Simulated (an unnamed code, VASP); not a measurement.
# Sn3O2 in VASP and in the unnamed code

```
Sn O
1.0
     3.35204    0.00000    0.00000
    -1.67602    2.90295    0.00000
     0.00000    0.00000   10.45657
Sn O
3 2
Direct
  0.00000 0.00000 0.00000
  0.33333 0.66667 0.65312
  0.66667 0.33333 0.34688
  0.33333 0.66667 0.23824
  0.66667 0.33333 0.76176
```

Alike in both runs: functional PBE; k mesh 6 × 6 × 4; occupations gaussian, width 0.1 eV; no spin polarisation.

The unnamed code relaxed the structure, and its values are those at the end. VASP's run is a single point on that final structure, the one shown.

|  | VASP | unnamed code |
| --- | --- | --- |
| version | VASP 6.6.1 | unnamed code |
| potentials or method | VASP PAW PBE potentials, release 64 (Sn_d, O) | scalar-relativistic, plane waves, PAW |
| plane-wave cutoff (eV) | 520 | 420 |
| valence electrons in the cell | 54 | 54 |

|  | VASP | unnamed code | unnamed code less VASP |
| --- | --- | --- | --- |
| gap on the k mesh at the Fermi level (eV) | none | none | - |
| pressure (GPa) | 0.1 | 0.0 | -0.07 |
| rms of the force components (eV/Å) | 0.032 | 0.015 | -0.0171 |

A gap of «none» marks a metal or a gap that the smearing closes. The functional is the same, so the differences come from potentials, cutoffs and numerics.

The k mesh is coarse, so the values compare programs but aren't converged.

Cost of the runs:

- unnamed code: 111 s of wall time on 1 thread of an Intel Xeon Platinum 8375C (Ice Lake), started by `dft run input.yaml --threads 1 --pin off --max-ram 2560MiB --backend cpu --events-out ev --progress --plain --runs-dir out`.

Each run was timed once on a shared host, so it is rough. The unnamed code's time covers its whole relaxation, of 27 steps. The unnamed code was a development build.
